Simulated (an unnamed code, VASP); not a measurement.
## Cd: VASP beside the unnamed code

Contents of INCAR:

```
PREC = Accurate ; ENCUT = 600
EDIFF = 1E-6 ; ISMEAR = -1
SIGMA = 0.1 ; LREAL = False
LASPH = True ; NELM = 80
ALGO = Normal ; ISIF = 3
LWAVE = False ; LCHARG = False
GGA = PE ; IBRION = 2
NSW = 80 ; EDIFFG = -0.01
```

File KPOINTS:

```
regular mesh
0
Gamma
  11 11 11
```

POSCAR

```
Cd
1.0
    2.8566758760      0.0000000000      0.0000000000
    0.0000000000      2.8566758760      0.0000000000
    0.0000000000      0.0000000000      2.8566758760
Cd
1
Direct
    0.0000000000      0.0000000000      0.0000000000
```

Input for the unnamed code:

```yaml
crystal:
  lattice:
    - [2.856675876, 0.0, 0.0]
    - [0.0, 2.856675876, 0.0]
    - [0.0, 0.0, 2.856675876]
  atoms:
    - { symbol: Cd, position: [0.0, 0.0, 0.0] }
hamiltonian:
  xc: pbe
  pseudopotentials:
    kind: paw
    paw:
      Cd: "pseudopotentials/Cd.paw"
basis:
  ecutwfc: 420
  fft_grid_basis: typed
kpoints:
  mp_grid: { grid: [11, 11, 11], shift: [0, 0, 0] }
magnetization:
  spin_polarized: false
scf:
  occupations: { method: fermi_dirac, width: 0.1 }
relax:
  max_steps: 60
  f_tol: 0.01
  cell: {}
```

Alike in both runs: task relaxation of cell and atoms; functional PBE; k mesh 11 × 11 × 11; occupations fermi-dirac, width 0.1 eV; no spin polarisation.

```csv
,VASP,unnamed code
version,VASP 6.6.1,unnamed code
potentials or method,"VASP PAW PBE potentials, release 64 (Cd), cutoff 600 eV","plane waves (420 eV) with PAW, scalar-relativistic"
valence electrons in the cell,12,20
```

|  | VASP | unnamed code | unnamed code less VASP |
| --- | --- | --- | --- |
| relaxed volume (Å³/atom) | 26.99 | 26.85 | -0.140 |
| relaxed cell length with the largest relative difference (Å) | 3.000 | 2.994 | -0.0052 |

VASP's potentials hold 12 valence electrons a cell and the unnamed code's 20, so a difference there can come from the potentials and not from the codes.

Noted on VASP's run: the volume moved by over 15 %.
